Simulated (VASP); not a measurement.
# KBr (P1) in VASP: single point with PBE

Aim: the single point of KBr with PBE.

Program: VASP 6.6.1. These are calculated values, not measurements. Logs are shortened: lines on timing, memory, paths and dates and some standing lists are left out, and cuts for length are marked.

**1. The cell of the first run**

The typed cell holds 16 atoms: a = 9.342 Å, b = 9.342 Å, c = 9.342 Å, α = 60.00°, β = 60.00°, γ = 60.00°.

**2. Single point, PBE**

The input, INCAR:

```
SYSTEM = KBr
ALGO = Normal
EDIFF = 1E-6
ENCUT = 520
GGA = PE
ISIF = 2
ISMEAR = -1
LASPH = .True.
LCHARG = .True.
LELF = .True.
LREAL = Auto
LVHAR = .True.
LWAVE = .False.
NBANDS = 78
NELM = 80
PREC = Accurate
SIGMA = 0.086
```

The input, KPOINTS:

```
k-points
0
Gamma
  2 2 2
  0 0 0
```

The input, POSCAR:

```
KBr
1.0
    0.0000000000      6.6056860000      6.6056860000
    6.6056860000      0.0000000000      6.6056860000
    6.6056860000      6.6056860000      0.0000000000
K Br
8 8
Direct
   -0.0008058209     -0.0026306125      0.0062708097
   -0.0042343823      0.0014093918      0.4997648995
   -0.0038697722      0.4949509408      0.0062274380
   -0.0113303902      0.5037311795      0.4978916648
    0.4951311643     -0.0030214879     -0.0039157175
    0.5062190361      0.0003121553      0.5013003948
    0.4993909035      0.5005653463      0.0034365091
    0.4938793639      0.5065778180      0.5045220133
    0.2561255561      0.2487031627      0.2449137001
    0.2494151251      0.2464650908      0.7464941567
    0.2494535768      0.7481655955      0.2556839668
    0.2552722003      0.7507000787      0.7485081792
    0.7430020137      0.2515154369      0.2601879653
    0.7524407003      0.2482520362      0.7441595014
    0.7461614888      0.7532665797      0.2527274987
    0.7580604800      0.7492061385      0.7473162515
```

Potentials or basis: VASP PAW PBE potentials, release 64 (K_sv, Br).

The run is started by

```console
$ cat potpaw_PBE.64/K_sv/POTCAR potpaw_PBE.64/Br/POTCAR > POTCAR
$ mpirun -np 1 vasp_std > vasp.out
```

OUTCAR:

```text
SYSTEM = KBr
   EDIFF = 1E-6
   ENCUT = 520
   GGA = PE
   ISIF = 2
   ISMEAR = -1
   LASPH = .True.
   LREAL = Auto
   NELM = 80
   PREC = Accurate

 ion  position               nearest neighbor table
   1  0.999  0.997  0.006-  15 3.28  10 3.30  11 3.30
   2  0.996  0.001  0.500-  16 3.24  14 3.25  13 3.25  11 3.29
   3  0.996  0.495  0.006-  13 3.28  16 3.28   9 3.30
   4  0.989  0.504  0.498-  15 3.22  14 3.25  16 3.27
   5  0.495  0.997  0.996-  11 3.27  10 3.27  16 3.28
   6  0.506  0.000  0.501-  13 3.22  10 3.25  15 3.27  16 3.29
   7  0.499  0.501  0.003-   9 3.27  12 3.30  11 3.30
   8  0.494  0.507  0.505-  12 3.22  11 3.26  14 3.29  15 3.30  13 3.30
   9  0.256  0.249  0.245-   7 3.27   3 3.30
  10  0.249  0.246  0.746-   6 3.25   5 3.27   1 3.30
  11  0.249  0.748  0.256-   8 3.26   5 3.27   2 3.29   1 3.30   7 3.30
  12  0.255  0.751  0.749-   8 3.22   7 3.30
  13  0.743  0.252  0.260-   6 3.22   2 3.25   3 3.28   8 3.30
  14  0.752  0.248  0.744-   2 3.25   4 3.25   8 3.29
  15  0.746  0.753  0.253-   4 3.22   6 3.27   1 3.28   8 3.30
  16  0.758  0.749  0.747-   2 3.24   4 3.27   5 3.28   3 3.28   6 3.29

  LATTYP: Found a face centered cubic cell.
 ALAT       =    13.2113720000

  Lattice vectors:

 A1 = (   0.0000000000,   6.6056860000,   6.6056860000)
 A2 = (   6.6056860000,   0.0000000000,   6.6056860000)
 A3 = (   6.6056860000,   6.6056860000,   0.0000000000)

Analysis of symmetry for initial positions (statically):
=====================================================================
 Subroutine PRICEL returns:
 Original cell was already a primitive cell.

 Routine SETGRP: Setting up the symmetry group for a
 face centered cubic supercell.

 Subroutine GETGRP returns: Found  1 space group operations
 (whereof  1 operations were pure point group operations)
 out of a pool of 48 trial point group operations.

The static configuration has the point symmetry C_1 .

Analysis of symmetry for dynamics (positions and initial velocities):
=====================================================================
 Subroutine PRICEL returns:
 Original cell was already a primitive cell.

 Routine SETGRP: Setting up the symmetry group for a
 face centered cubic supercell.

 Subroutine GETGRP returns: Found  1 space group operations
 (whereof  1 operations were pure point group operations)
 out of a pool of 48 trial point group operations.

The dynamic configuration has the point symmetry C_1 .

 Subroutine INISYM returns: Found  1 space group operations
 (whereof  1 operations are pure point group operations),
 and found     1 'primitive' translations

----------------------------------------------------------------------------------------

                                     Primitive cell

  volume of cell :     576.4794

  direct lattice vectors                    reciprocal lattice vectors
     0.000000000  6.605686000  6.605686000    -0.075692366  0.075692366  0.075692366
     6.605686000  0.000000000  6.605686000     0.075692366 -0.075692366  0.075692366
     6.605686000  6.605686000  0.000000000     0.075692366  0.075692366 -0.075692366

  length of vectors
     9.341850730  9.341850730  9.341850730     0.131103023  0.131103023  0.131103023

  position of ions in fractional coordinates (direct lattice)
     0.999194179  0.997369388  0.006270810
     0.995765618  0.001409392  0.499764900
     0.996130228  0.494950941  0.006227438
     0.988669610  0.503731180  0.497891665
     0.495131164  0.996978512  0.996084283
     0.506219036  0.000312155  0.501300395
[... 8 lines left out ...]
     0.746161489  0.753266580  0.252727499
     0.758060480  0.749206139  0.747316252

  ion indices of the primitive-cell ions
   primitive index   ion index
                 1           1
                 2           2
                 3           3
                 4           4
                 5           5
                 6           6
[... 8 lines left out ...]
                15          15
                16          16

----------------------------------------------------------------------------------------

 KPOINTS: k-points

Automatic generation of k-mesh.
 Grid dimensions read from file:
 generate k-points for:    2    2    2

 Generating k-lattice:

  Cartesian coordinates                     Fractional coordinates (reciprocal lattice)
    -0.037846183  0.037846183  0.037846183     0.500000000  0.000000000  0.000000000
     0.037846183 -0.037846183  0.037846183     0.000000000  0.500000000  0.000000000
     0.037846183  0.037846183 -0.037846183     0.000000000  0.000000000  0.500000000

  Length of vectors
     0.065551512  0.065551512  0.065551512

  Shift w.r.t. Gamma in fractional coordinates (k-lattice)
     0.000000000  0.000000000  0.000000000

 Subroutine IBZKPT returns following result:
 ===========================================

 Found      8 irreducible k-points:

 Following reciprocal coordinates:
            Coordinates               Weight
  0.000000  0.000000  0.000000      1.000000
  0.500000  0.000000  0.000000      1.000000
  0.000000  0.500000  0.000000      1.000000
  0.000000  0.000000  0.500000      1.000000
  0.500000  0.500000  0.500000      1.000000
  0.500000  0.500000  0.000000      1.000000
  0.000000  0.500000  0.500000      1.000000
  0.500000  0.000000  0.500000      1.000000
   k-points           NKPTS =      8   k-points in BZ     NKDIM =      8   number of bands    NBANDS=     78
   number of dos      NEDOS =    301   number of ions     NIONS =     16
   total plane-waves  NPLWV = 343000
   dimension x,y,z NGX =    70 NGY =   70 NGZ =   70
   dimension x,y,z NGXF=   140 NGYF=  140 NGZF=  140
   ions per type =               8   8
   NGX,Y,Z   is equivalent  to a cutoff of  12.46, 12.46, 12.46 a.u.
   NGXF,Y,Z  is equivalent  to a cutoff of  24.91, 24.91, 24.91 a.u.
 SYSTEM =  KBr
   PREC   = accura    normal or accurate (medium, high low for compatibility)
   ISTART =      0    job   : 0-new  1-cont  2-samecut
   ICHARG =      2    charge: 1-file 2-atom 10-const
   ISPIN  =      1    spin polarized calculation?
   LNONCOLLINEAR =      F non collinear calculations
   LSORBIT =      F    spin-orbit coupling
   LASPH  =      T    aspherical Exc in radial PAW
   ENCUT  =  520.0 eV  38.22 Ry    6.18 a.u.  17.37 17.37 17.37*2*pi/ulx,y,z
   NELM   =     80;   NELMIN=  2; NELMDL= -5     # of ELM steps
   EDIFF  = 0.1E-05   stopping-criterion for ELM
   LREAL  =      T    real-space projection
   EDIFFG = 0.1E-04   stopping-criterion for IOM
   NSW    =      0    number of steps for IOM
   IBRION =     -1    ionic relax: 0-MD 1-quasi-New 2-CG
   NFREE  =      0    steps in history (QN), initial steepest desc. (CG)
   ISIF   =      2    stress and relaxation
   ISYM   =      2    0-nonsym 1-usesym 2-fastsym
   POTIM  = 0.5000    time-step for ionic-motion
   TEBEG  =    0.0;   TEEND  =   0.0 temperature during run
   PSTRESS=    0.0 pullay stress
   NELECT =     128.0000    total number of electrons
   NUPDOWN=      -1.0000    fix difference up-down
   EMIN   =  10.00;   EMAX   =-10.00  energy-range for DOS
   EFERMI =   0.00;   METHOD = LEGACY
   ISMEAR =    -1;   SIGMA  =   0.09  broadening in eV -4-tet -1-fermi 0-gaus
   EFERMI_NEDOS =   21; number of points for ismear=-14 and -15
   IALGO  =     38    algorithm
   IMIX   =      4    mixing-type and parameters
     AMIX     =   0.40;   BMIX     =  1.00
     AMIX_MAG =   1.60;   BMIX_MAG =  1.00
  volume/ion in A,a.u.               =      36.03       243.14
  Fermi-wavevector in a.u.,A,eV,Ry     =   0.991327  1.873336 13.370840  0.982729
  Thomas-Fermi vector in A             =   2.123060
   LORBIT       =      0    0 simple, 1 ext, 2 COOP (PROOUT), +10 PAW based schemes
   GGA     = PE    functional components
   LHFCALC =     F    Hartree Fock is set to
   AEXX    =    0.0000 exact exchange contribution
   IVDW    =     0    specifies the selected vdW correction
   LEPSILON=     F    determine dielectric tensor
   LRPA    =     F    only Hartree local field effects (RPA)
 non-spin polarized calculation
  energy-cutoff  :      520.00
  volume of cell :      576.48
 maximum number of plane-waves:     15593
 NGX is ok and might be reduce to    70

 number of electron     127.9999998 magnetization

 Free energy of the ion-electron system (eV)
  ---------------------------------------------------
  ext. energy  EPLUGINS =         0.00000000
  ---------------------------------------------------
  free energy    TOTEN  =       -49.67693450 eV

  energy without entropy =      -49.67693450  energy(sigma->0) =      -49.67693450

 E-fermi :   0.3524     XC(G=0):  -7.3593

 val. band max:       -1.7399339378   @ k =   0.0000   0.0000   0.0000
 cond. band min:       2.6740048066   @ k =   0.0000   0.0000   0.0000
 fundamental gap:      4.4139387444
 Fermi energy:         0.3524457817

 k-point     1 :       0.0000    0.0000    0.0000
  band No.  band energies     occupation
      1     -29.6004      2.00000
      2     -29.5923      2.00000
      3     -29.5756      2.00000
      4     -29.5446      2.00000
      5     -29.5220      2.00000
      6     -29.4878      2.00000
[... 68 lines left out ...]
     75       5.4367      0.00000
     76       5.8420      0.00000

 k-point     2 :       0.5000    0.0000    0.0000
  band No.  band energies     occupation
      1     -29.6004      2.00000
      2     -29.5923      2.00000
      3     -29.5756      2.00000
      4     -29.5446      2.00000
      5     -29.5219      2.00000
      6     -29.4877      2.00000
[... 68 lines left out ...]
     75       5.7818      0.00000
     76       5.8000      0.00000

 k-point     3 :       0.0000    0.5000    0.0000
  band No.  band energies     occupation
      1     -29.6003      2.00000
      2     -29.5924      2.00000
      3     -29.5756      2.00000
      4     -29.5446      2.00000
      5     -29.5219      2.00000
      6     -29.4878      2.00000
[... 384 lines left out ...]
     75       5.6097      0.00000
     76       5.6303      0.00000

 k-point     8 :       0.5000    0.0000    0.5000
  band No.  band energies     occupation
      1     -29.6003      2.00000
      2     -29.5923      2.00000
      3     -29.5756      2.00000
      4     -29.5446      2.00000
      5     -29.5219      2.00000
      6     -29.4877      2.00000
[... 68 lines left out ...]
     75       5.6285      0.00000
     76       5.6410      0.00000
 [bands above 76 left out]

------------------------ aborting loop because EDIFF is reached ----------------------------------------

  FORCE on cell =-STRESS in cart. coord.  units (eV):
  Direction    XX          YY          ZZ          XY          YZ          ZX
  --------------------------------------------------------------------------------------
  -------------------------------------------------------------------------------------
  Total        2.6675226      2.6764615      2.7019069     -0.0113158     -0.0155328      0.0167374
  in kB        7.4136986      7.4385417      7.5092610     -0.0314492     -0.0431696      0.0465173
  external PRESSURE =       7.4538338 kB  Pullay stress =       0.0000000 kB

 VOLUME and BASIS-vectors are now :
 -----------------------------------------------------------------------------
  energy-cutoff  :      520.00
  volume of cell :      576.48
      direct lattice vectors                 reciprocal lattice vectors
     0.000000000  6.605686000  6.605686000    -0.075692366  0.075692366  0.075692366
     6.605686000  0.000000000  6.605686000     0.075692366 -0.075692366  0.075692366
     6.605686000  6.605686000  0.000000000     0.075692366  0.075692366 -0.075692366

 POSITION                                       TOTAL-FORCE (eV/Angst)
 -----------------------------------------------------------------------------------
      6.62973      6.64179     13.18867        -0.025901     -0.073669      0.018434
      3.31060      9.87901      6.58702        -0.006668      0.105559      0.091731
      3.31063      6.62126      9.84961        -0.020961      0.012765      0.100092
      6.61641      9.81976      9.85833        -0.073734      0.143889      0.055924
     13.16555      9.85050      9.85641         0.056783      0.062956      0.085383
      3.31349      6.65536      3.34599        -0.008046     -0.087759     -0.086610
[... 8 lines left out ...]
      6.64528      6.59835      9.90475        -0.074091     -0.073463      0.008278
      9.88556      9.94405      9.95653         0.016911      0.001546     -0.114440
 -----------------------------------------------------------------------------------
    total drift:                                0.003305      0.000518     -0.016139

  FREE ENERGIE OF THE ION-ELECTRON SYSTEM (eV)
  ---------------------------------------------------
  free  energy   TOTEN  =       -49.6769345018 eV

  energy  without entropy=      -49.6769345017  energy(sigma->0) =      -49.67693450
```

Run time: 7.8 min. Hardware: 1 thread of AMD EPYC 9R45 (Zen 5), shared host; peak memory 0.74 GiB.

What came out:

| Property | Result |
| --- | --- |
| Free energy | -49.6769 eV |
| Pressure | 0.7 GPa |
| Largest force | 0.171 eV/Å |
| Band gap on the k mesh | 4.41 eV |

Forces on the atoms (eV/Å):
```
K   -0.026 -0.074  0.018
K   -0.007  0.106  0.092
K   -0.021  0.013  0.100
K   -0.074  0.144  0.056
K    0.057  0.063  0.085
K   -0.008 -0.088 -0.087
K   -0.057 -0.009  0.006
K   -0.048  0.020 -0.043
Br   0.036 -0.011 -0.045
Br   0.112 -0.022 -0.001
Br  -0.028 -0.071 -0.025
Br   0.084 -0.007 -0.074
Br  -0.078 -0.040  0.082
Br   0.114  0.048 -0.060
Br  -0.074 -0.073  0.008
Br   0.017  0.002 -0.114
```

Caveat: the atoms stand as in a frame of molecular dynamics.
